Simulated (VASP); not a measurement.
# LiTaBe2N3 (P-6m2) in VASP: relaxation of cell and atoms with PBE

Aim: the relaxation of cell and atoms of LiTaBe2N3 with PBE.

Everything below comes from runs of VASP 6.6.1. Logs are shortened: lines on timing, memory, paths and dates and some standing lists are left out, and cuts for length are marked.

## (1) The cell of the first run

The structure is hexagonal, space group P-6m2 (No. 187). The conventional cell has a = 3.988 Å, b = 3.988 Å, c = 5.573 Å, α = 90.00°, β = 90.00°, γ = 120.00°. Within 3.0 Å of Li (site symmetry -6m2) lie 3 Be at 2.30 Å and 6 N at 2.54 Å and 2 Ta at 2.79 Å. Ta (site symmetry -6m2) has 3 Be at 2.30 Å and 9 N at 2.30 to 2.88 Å and 2 Li at 2.79 Å within 3.0 Å. Be (site symmetry -6m2) has 3 Ta at 2.30 Å and 9 N at 2.30 to 2.88 Å and 2 Be at 2.79 Å within 3.0 Å. Be (site symmetry -6m2) has 3 Li at 2.30 Å and 6 N at 2.54 Å and 2 Be at 2.79 Å within 3.0 Å. N (site symmetry -6m2) has 2 N at 1.72 Å and 3 Ta at 2.30 Å and 3 Be at 2.30 Å within 2.4 Å. N (site symmetry 3m) has 2 N at 1.72 to 2.13 Å within 2.3 Å.

The cell was generated, and may not be a known phase.

## (2) Relaxation of cell and atoms, PBE

File INCAR:

```
SYSTEM = LiTaBe2N3
PREC = Accurate
ENCUT = 750
EDIFF = 1E-7
ISMEAR = 0
SIGMA = 0.15
LREAL = .FALSE.
LASPH = .TRUE.
NELM = 120
ALGO = Normal
ISIF = 3
LWAVE = .FALSE.
LCHARG = .FALSE.
GGA = PE
IBRION = 2
NSW = 36
EDIFFG = -0.08
GGA_COMPAT = .FALSE.
NELMIN = 4
```

File KPOINTS:

```
regular mesh
0
G
  4 4 2
  0 0 0
```

File POSCAR:

```
LiTaBe2N3
1.0
    3.9881857900      0.0000000000      0.0000000000
   -1.9940929000      3.4538702100      0.0000000000
    0.0000000000      0.0000000000      5.5730068300
Li Ta Be N
1 1 2 3
Direct
    0.6666666700      0.3333333300      0.5000000000
    0.6666666700      0.3333333300      0.0000000000
    0.3333333300      0.6666666700      0.0000000000
    0.3333333300      0.6666666700      0.5000000000
    0.0000000000      0.0000000000      0.0000000000
    0.0000000000      0.0000000000      0.6907069200
    0.0000000000      0.0000000000      0.3092930800
```

Potentials or basis: VASP PAW PBE potentials, release 64 (Li_sv, Ta_pv, Be, N).

Command:

```sh
cat potpaw_PBE.64/Li_sv/POTCAR potpaw_PBE.64/Ta_pv/POTCAR potpaw_PBE.64/Be/POTCAR potpaw_PBE.64/N/POTCAR > POTCAR
mpirun -np 1 vasp_std > vasp.out
```

OUTCAR:

```text
SYSTEM = LiTaBe2N3
   PREC = Accurate
   ENCUT = 750
   EDIFF = 1E-7
   ISMEAR = 0
   LREAL = .FALSE.
   LASPH = .TRUE.
   NELM = 120
   ISIF = 3
   GGA = PE
   IBRION = 2
   NSW = 36
   EDIFFG = -0.08
   NELMIN = 4

 ion  position               nearest neighbor table
   1  0.667  0.333  0.500-   4 2.30   4 2.30   4 2.30   2 2.79   2 2.79
   2  0.667  0.333  0.000-   3 2.30   3 2.30   5 2.30   5 2.30   5 2.30   3 2.30   1 2.79   1 2.79

   3  0.333  0.667  0.000-   2 2.30   2 2.30   2 2.30
   4  0.333  0.667  0.500-   1 2.30   1 2.30   1 2.30
   5  0.000  0.000  0.000-   6 1.72   7 1.72   2 2.30   2 2.30   2 2.30
   6  0.000  0.000  0.691-   5 1.72
   7  0.000  0.000  0.309-   5 1.72

  LATTYP: Found a hexagonal cell.
 ALAT       =     3.9881857900
 C/A-ratio  =     1.3973789396

  Lattice vectors:

 A1 = (   3.9881857900,   0.0000000000,   0.0000000000)
 A2 = (  -1.9940929000,   3.4538702100,   0.0000000000)
 A3 = (   0.0000000000,   0.0000000000,   5.5730068300)

Analysis of symmetry for initial positions (statically):
=====================================================================
 Subroutine PRICEL returns:
 Original cell was already a primitive cell.

 Routine SETGRP: Setting up the symmetry group for a
 hexagonal supercell.

 Subroutine GETGRP returns: Found 12 space group operations
 (whereof 12 operations were pure point group operations)
 out of a pool of 24 trial point group operations.

The static configuration has the point symmetry D_3h.

Analysis of symmetry for dynamics (positions and initial velocities):
=====================================================================
 Subroutine PRICEL returns:
 Original cell was already a primitive cell.

 Routine SETGRP: Setting up the symmetry group for a
 hexagonal supercell.

 Subroutine GETGRP returns: Found 12 space group operations
 (whereof 12 operations were pure point group operations)
 out of a pool of 24 trial point group operations.

The dynamic configuration has the point symmetry D_3h.

 Subroutine INISYM returns: Found 12 space group operations
 (whereof 12 operations are pure point group operations),
 and found     1 'primitive' translations

----------------------------------------------------------------------------------------

                                     Primitive cell

  volume of cell :      76.7664

  direct lattice vectors                    reciprocal lattice vectors
     3.988185790  0.000000000  0.000000000     0.250740575  0.144765139  0.000000000
[... 84 lines left out ...]
   NFREE  =      1    steps in history (QN), initial steepest desc. (CG)
   ISIF   =      3    stress and relaxation
   ISYM   =      2    0-nonsym 1-usesym 2-fastsym
   POTIM  = 0.5000    time-step for ionic-motion
   TEBEG  =    0.0;   TEEND  =   0.0 temperature during run
   PSTRESS=    0.0 pullay stress
   NELECT =      33.0000    total number of electrons
   NUPDOWN=      -1.0000    fix difference up-down
   EMIN   =  10.00;   EMAX   =-10.00  energy-range for DOS
   EFERMI =   0.00;   METHOD = LEGACY
   ISMEAR =     0;   SIGMA  =   0.15  broadening in eV -4-tet -1-fermi 0-gaus
   EFERMI_NEDOS =   21; number of points for ismear=-14 and -15
   IALGO  =     38    algorithm
   IMIX   =      4    mixing-type and parameters
     AMIX     =   0.40;   BMIX     =  1.00
     AMIX_MAG =   1.60;   BMIX_MAG =  1.00
  volume/ion in A,a.u.               =      10.97        74.01
  Fermi-wavevector in a.u.,A,eV,Ry     =   1.235537  2.334827 20.770003  1.526552
  Thomas-Fermi vector in A             =   2.370183
   LORBIT       =      0    0 simple, 1 ext, 2 COOP (PROOUT), +10 PAW based schemes
   GGA     = PE    functional components
   LHFCALC =     F    Hartree Fock is set to
   AEXX    =    0.0000 exact exchange contribution
   IVDW    =     0    specifies the selected vdW correction
   LEPSILON=     F    determine dielectric tensor
   LRPA    =     F    only Hartree local field effects (RPA)
 conjugate gradient relaxation of ions
 non-spin polarized calculation
 Gauss-broadening in eV      SIGMA  =   0.15
  energy-cutoff  :      750.00
  volume of cell :       76.77
 maximum number of plane-waves:      3631
 NGX is ok and might be reduce to    36

--------------------------------------- Ionic step        1  -------------------------------------------

 number of electron      32.9999994 magnetization

 Free energy of the ion-electron system (eV)
  ---------------------------------------------------
  ext. energy  EPLUGINS =         0.00000000
  ---------------------------------------------------
  free energy    TOTEN  =       -35.15188871 eV

  energy without entropy =      -35.09272890  energy(sigma->0) =      -35.12230881

------------------------ aborting loop because EDIFF is reached ----------------------------------------

  FORCE on cell =-STRESS in cart. coord.  units (eV):
  Direction    XX          YY          ZZ          XY          YZ          ZX
  --------------------------------------------------------------------------------------
  -------------------------------------------------------------------------------------
  Total       -4.5844177     -4.5844177     -0.6827515      0.0000000     -0.0000000      0.0000000
  in kB      -95.6805794    -95.6805794    -14.2495870      0.0000001     -0.0000000      0.0000000
  external PRESSURE =     -68.5369153 kB  Pullay stress =       0.0000000 kB
[... 104 lines left out ...]
  FREE ENERGIE OF THE ION-ELECTRON SYSTEM (eV)
  ---------------------------------------------------
  free  energy   TOTEN  =       -35.3303542876 eV

  energy  without entropy=      -35.2690436673  energy(sigma->0) =      -35.29969898

[... ionic steps 4 to 7 ...]

--------------------------------------- Ionic step        8  -------------------------------------------

 number of electron      33.0000001 magnetization

------------------------ aborting loop because EDIFF is reached ----------------------------------------
[... 77 lines left out ...]
--------------------------------------- Ionic step       10  -------------------------------------------

 number of electron      33.0000001 magnetization

 Free energy of the ion-electron system (eV)
  ---------------------------------------------------
  ext. energy  EPLUGINS =         0.00000000
  ---------------------------------------------------
  free energy    TOTEN  =       -35.43418931 eV

  energy without entropy =      -35.38999343  energy(sigma->0) =      -35.41209137

 E-fermi :   5.5859     XC(G=0): -11.0252

 val. band max:        5.4840380305   @ k =   0.5000   0.0000   0.5000
 cond. band min:       5.6304388344   @ k =   0.2500   0.0000   0.0000
 fundamental gap:      0.1464008039
 Fermi energy:         5.5859489509

 k-point     1 :       0.0000    0.0000    0.0000
  band No.  band energies     occupation
      1     -40.8861      2.00000
      2     -29.9437      2.00000
      3     -29.7576      2.00000
      4     -29.7576      2.00000
      5     -12.0521      2.00000
      6      -9.4092      2.00000
[... 207 lines left out ...]
  FREE ENERGIE OF THE ION-ELECTRON SYSTEM (eV)
  ---------------------------------------------------
  free  energy   TOTEN  =       -35.4341893108 eV

  energy  without entropy=      -35.3899934312  energy(sigma->0) =      -35.41209137

 reached required accuracy - stopping structural energy minimisation
```

CONTCAR:

```text
LiTaBe2N3
   1.00000000000000
     3.8285039450420539    0.0000000002351745    0.0000000000000000
    -1.9142519771171662    3.3155816755226399   -0.0000000000000000
     0.0000000000000000   -0.0000000000000000    5.6914746567983441
  Li              Ta              Be              N
     1     1     2     3
Direct
     0.6666666699999979    0.3333333300000021    0.5000000000000000
     0.6666666699999979    0.3333333300000021    0.0000000000000000
     0.3333333300000021    0.6666666699999979    1.0000000000000000
     0.3333333300000021    0.6666666699999979    0.5000000000000000
     0.0000000000000000    0.0000000000000000    0.0000000000000000
     0.0000000000000000    0.0000000000000000    0.6575159325231634
     0.0000000000000000    0.0000000000000000    0.3424840674768366

  0.00000000E+00  0.00000000E+00  0.00000000E+00
  0.00000000E+00  0.00000000E+00  0.00000000E+00
  0.00000000E+00  0.00000000E+00  0.00000000E+00
  0.00000000E+00  0.00000000E+00  0.00000000E+00
  0.00000000E+00  0.00000000E+00  0.00000000E+00
  0.00000000E+00  0.00000000E+00  0.00000000E+00
  0.00000000E+00  0.00000000E+00  0.00000000E+00
```

Wall time 3.9 min (1 thread of Intel Xeon 8481C, shared host); peak memory 0.26 GiB.

Results:

- Free energy: -35.4342 eV
- Relaxed volume: 10.32 Å³/atom
- Relaxed cell: a = 3.829 Å, b = 3.829 Å, c = 5.691 Å, α = 90.00°, β = 90.00°, γ = 120.00°
- Space group after relaxing (to 0.1 Å): P-6m2 (No. 187)
- Energy gained by relaxing: 40.3 meV/atom
- Ionic steps: 10
- Pressure after relaxing: -0.2 GPa
- Largest force after relaxing: 0.041 eV/Å
- Band gap on the k mesh: zero (an odd number of electrons rules out a gap without spin polarisation)

Forces in eV/Å, atoms in the order of the input:
```
Li   0.000  0.000  0.000
Ta   0.000  0.000  0.000
Be   0.000  0.000  0.000
Be   0.000  0.000  0.000
N    0.000  0.000  0.000
N    0.000  0.000  0.041
N    0.000  0.000 -0.041
```

The path:
```tsv
step	energy change (eV)	largest force (eV/Å)	pressure (GPa)	volume (Å³)
1	0.0000	0.5432	-6.85	76.77
2	-0.1776	0.6116	0.49	71.65
3	-0.1785	0.6200	1.10	71.29
4	-0.2141	0.4215	0.56	71.40
5	-0.2656	0.1752	-0.06	71.64
6	-0.2184	0.5197	2.00	72.10
7	-0.2757	0.0905	0.29	71.79
8	-0.2797	0.1014	0.20	72.18
9	-0.2811	0.0986	0.20	72.05
10	-0.2823	0.0409	-0.23	72.25
```

Final structure:
```yaml
crystal:
  lattice:
    - [3.82850, 0.00000, 0.00000]
    - [-1.91425, 3.31558, 0.00000]
    - [0.00000, 0.00000, 5.69147]
  atoms:
    - { symbol: Li, position: [0.66667, 0.33333, 0.50000] }
    - { symbol: Ta, position: [0.66667, 0.33333, 0.00000] }
    - { symbol: Be, position: [0.33333, 0.66667, 0.00000] }
    - { symbol: Be, position: [0.33333, 0.66667, 0.50000] }
    - { symbol: N, position: [0.00000, 0.00000, 0.00000] }
    - { symbol: N, position: [0.00000, 0.00000, 0.65752] }
    - { symbol: N, position: [0.00000, 0.00000, 0.34248] }
```

Levels at points of the mesh, in eV from the Fermi level:
```csv
k point,band 13,band 14,band 15,band 16,band 17,band 18,band 19,band 20
"(0.00, 0.00, 0.00)",-3.18,-2.96,-1.43,-1.43,-0.22,-0.18,0.93,0.93
"(0.50, 0.00, 0.00)",-3.28,-3.20,-2.27,-2.01,-0.37,-0.30,0.33,1.60
"(0.00, 0.00, 0.50)",-2.76,-1.67,-0.55,-0.55,-0.20,0.14,0.14,2.38
"(0.50, 0.00, 0.50)",-3.10,-1.89,-0.93,-0.93,-0.10,0.69,1.05,1.25
```

Caveat: the k points lie up to 0.55 Å⁻¹ apart in the final cell, too coarse for converged energies and pressures of a metal; spin-orbit coupling is left out, which moves the levels of the heavy elements; an odd number of electrons without spin polarisation forces a metal; a magnetic or distorted state may lie lower; the relaxation stopped at a loose force limit of 0.08 eV/Å, so its end isn't a converged minimum.

The gap in the log of VASP goes by the Fermi energy; the results here count the filled bands.